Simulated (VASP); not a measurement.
# Ag (Fm-3m) in VASP: single point with PBE

Aim: the single point of Ag with PBE.

Everything below comes from runs of VASP 6.6.1. Logs are shortened: lines on timing, memory, paths and dates and some standing lists are left out, and cuts for length are marked.

**1. The cell of the first run**

The structure is cubic, space group Fm-3m (No. 225). The conventional cell has a = 3.892 Å, b = 3.892 Å, c = 3.892 Å, α = 90.00°, β = 90.00°, γ = 90.00°. Ag (site symmetry m-3m) has 12 Ag at 2.75 Å within 3.6 Å.

**2. Single point, PBE**

INCAR reads:

```
PREC = Accurate
ENCUT = 500
EDIFF = 1E-6
ISMEAR = 1
SIGMA = 0.1
LREAL = F
LASPH = T
NELM = 120
ALGO = Normal
ISIF = 2
LWAVE = F
LCHARG = F
GGA = PE
NBANDS = 12
GGA_COMPAT = F
```

KPOINTS reads:

```
Automatic mesh
0
Gamma
  13 13 13
```

POSCAR reads:

```
Ag
1.0
    0.0000000000      1.9459209798      1.9459209798
    1.9459209798      0.0000000000      1.9459209798
    1.9459209798      1.9459209798      0.0000000000
Ag
1
Direct
    0.0000000000      0.0000000000      0.0000000000
```

Potentials or basis: VASP PAW PBE potentials, release 64 (Ag).

Started as:

```sh
> cat potpaw_PBE.64/Ag/POTCAR > POTCAR
> mpirun -np 1 vasp_std > vasp.out
```

OUTCAR:

```text
PREC = Accurate
   ENCUT = 500
   EDIFF = 1E-6
   ISMEAR = 1
   LREAL = F
   LASPH = T
   NELM = 120
   ISIF = 2
   GGA = PE

 ion  position               nearest neighbor table
   1  0.000  0.000  0.000-

  LATTYP: Found a face centered cubic cell.
 ALAT       =     3.8918419596

  Lattice vectors:

 A1 = (   0.0000000000,   1.9459209798,   1.9459209798)
 A2 = (   1.9459209798,   0.0000000000,   1.9459209798)
 A3 = (   1.9459209798,   1.9459209798,   0.0000000000)

Analysis of symmetry for initial positions (statically):
=====================================================================
 Subroutine PRICEL returns:
 Original cell was already a primitive cell.

 Routine SETGRP: Setting up the symmetry group for a
 face centered cubic supercell.

 Subroutine GETGRP returns: Found 48 space group operations
 (whereof 48 operations were pure point group operations)
 out of a pool of 48 trial point group operations.

The static configuration has the point symmetry O_h .

Analysis of symmetry for dynamics (positions and initial velocities):
=====================================================================
 Subroutine PRICEL returns:
 Original cell was already a primitive cell.

 Routine SETGRP: Setting up the symmetry group for a
 face centered cubic supercell.

 Subroutine GETGRP returns: Found 48 space group operations
 (whereof 48 operations were pure point group operations)
 out of a pool of 48 trial point group operations.

The dynamic configuration has the point symmetry O_h .

 Subroutine INISYM returns: Found 48 space group operations
 (whereof 48 operations are pure point group operations),
 and found     1 'primitive' translations

----------------------------------------------------------------------------------------

                                     Primitive cell

  volume of cell :      14.7369

  direct lattice vectors                    reciprocal lattice vectors
     0.000000000  1.945920980  1.945920980    -0.256947741  0.256947741  0.256947741
     1.945920980  0.000000000  1.945920980     0.256947741 -0.256947741  0.256947741
     1.945920980  1.945920980  0.000000000     0.256947741  0.256947741 -0.256947741

  length of vectors
     2.751947841  2.751947841  2.751947841     0.445046542  0.445046542  0.445046542

  position of ions in fractional coordinates (direct lattice)
[... 82 lines left out ...]
   NFREE  =      0    steps in history (QN), initial steepest desc. (CG)
   ISIF   =      2    stress and relaxation
   ISYM   =      2    0-nonsym 1-usesym 2-fastsym
   POTIM  = 0.5000    time-step for ionic-motion
   TEBEG  =    0.0;   TEEND  =   0.0 temperature during run
   PSTRESS=    0.0 pullay stress
   NELECT =      11.0000    total number of electrons
   NUPDOWN=      -1.0000    fix difference up-down
   EMIN   =  10.00;   EMAX   =-10.00  energy-range for DOS
   EFERMI =   0.00;   METHOD = LEGACY
   ISMEAR =     1;   SIGMA  =   0.10  broadening in eV -4-tet -1-fermi 0-gaus
   EFERMI_NEDOS =   21; number of points for ismear=-14 and -15
   IALGO  =     38    algorithm
   IMIX   =      4    mixing-type and parameters
     AMIX     =   0.40;   BMIX     =  1.00
     AMIX_MAG =   1.60;   BMIX_MAG =  1.00
  volume/ion in A,a.u.               =      14.74        99.45
  Fermi-wavevector in a.u.,A,eV,Ry     =   1.485037  2.806312 30.005392  2.205334
  Thomas-Fermi vector in A             =   2.598499
   LORBIT       =      0    0 simple, 1 ext, 2 COOP (PROOUT), +10 PAW based schemes
   GGA     = PE    functional components
   LHFCALC =     F    Hartree Fock is set to
   AEXX    =    0.0000 exact exchange contribution
   IVDW    =     0    specifies the selected vdW correction
   LEPSILON=     F    determine dielectric tensor
   LRPA    =     F    only Hartree local field effects (RPA)
 non-spin polarized calculation
 Methfessel and Paxton  Order N= 1 SIGMA  =   0.10
  energy-cutoff  :      500.00
  volume of cell :       14.74
 maximum number of plane-waves:       383
   NGX =  9   NGY =  9   NGZ =  9

 number of electron      11.0000002 magnetization

 Free energy of the ion-electron system (eV)
  ---------------------------------------------------
  ext. energy  EPLUGINS =         0.00000000
  ---------------------------------------------------
  free energy    TOTEN  =        -2.48589735 eV

  energy without entropy =       -2.48592316  energy(sigma->0) =       -2.48590595

 E-fermi :  10.9620     XC(G=0): -13.1047

 val. band max:       10.9270682665   @ k =   0.4615   0.3077   0.0000
 cond. band min:      10.9842499988   @ k =  -0.3846   0.1538   0.0000
 fundamental gap:      0.0571817323
 Fermi energy:        10.9619944606

 k-point     1 :       0.0000    0.0000    0.0000
  band No.  band energies     occupation
      1       1.7260      2.00000
      2       5.2278      2.00000
      3       5.2278      2.00000
      4       5.2278      2.00000
      5       6.5635      2.00000
      6       6.5635      2.00000
      7      26.8912      0.00000
      8      31.3418      0.00000
      9      31.3418      0.00000
     10      31.3418      0.00000
     11      36.5615      0.00000
     12      38.8420      0.00000
[... 331 lines left out ...]
 k-point    24 :       0.4615    0.1538    0.0000
  band No.  band energies     occupation
      1       3.6714      2.00000
      2       4.9455      2.00000
      3       5.6883      2.00000
      4       5.9238      2.00000
      5       7.6176      2.00000
      6      10.2767      2.00000
      7      17.1665      0.00000
      8      25.8470      0.00000
      9      27.5399      0.00000
     10      28.5760      0.00000
     11      37.3151      0.00000
     12      37.6145      0.00000

 [... further k-points ...]

------------------------ aborting loop because EDIFF is reached ----------------------------------------

  FORCE on cell =-STRESS in cart. coord.  units (eV):
  Direction    XX          YY          ZZ          XY          YZ          ZX
  --------------------------------------------------------------------------------------
  -------------------------------------------------------------------------------------
  Total        2.7250808      2.7250808      2.7250808     -0.0000000      0.0000000     -0.0000000
  in kB      296.2677450    296.2677450    296.2677450     -0.0000000      0.0000000     -0.0000000
  external PRESSURE =     296.2677450 kB  Pullay stress =       0.0000000 kB

 VOLUME and BASIS-vectors are now :
 -----------------------------------------------------------------------------
  energy-cutoff  :      500.00
  volume of cell :       14.74
      direct lattice vectors                 reciprocal lattice vectors
     0.000000000  1.945920980  1.945920980    -0.256947741  0.256947741  0.256947741
     1.945920980  0.000000000  1.945920980     0.256947741 -0.256947741  0.256947741
     1.945920980  1.945920980  0.000000000     0.256947741  0.256947741 -0.256947741

 POSITION                                       TOTAL-FORCE (eV/Angst)
 -----------------------------------------------------------------------------------
      0.00000      0.00000      0.00000        -0.000000      0.000000      0.000000
 -----------------------------------------------------------------------------------
    total drift:                                0.000000     -0.000000      0.000000

  FREE ENERGIE OF THE ION-ELECTRON SYSTEM (eV)
  ---------------------------------------------------
  free  energy   TOTEN  =        -2.4858973501 eV

  energy  without entropy=       -2.4859231603  energy(sigma->0) =       -2.48590595
```

stdout:

```text
POSCAR found type information on POSCAR Ag
 POSCAR found :  1 types and       1 ions
 scaLAPACK will be used
 LDA part: xc-table for (Slater+PW92), standard interpolation
 POSCAR, INCAR and KPOINTS ok, starting setup
 FFT: planning ... GRIDC
 FFT: planning ... GRID_SOFT
 FFT: planning ... GRID
 WAVECAR not read
 entering main loop
```

Wall time 9.3 s (1 thread of Intel Xeon 8481C, shared host); peak memory 0.13 GiB.

Results:

* Free energy: -2.4859 eV
* Pressure: 29.6 GPa
* Band gap on the k mesh: zero (an odd number of electrons rules out a gap without spin polarisation)

Caveat: the cell stands under pressure.

The gap in the log of VASP goes by the Fermi energy; the results here count the filled bands.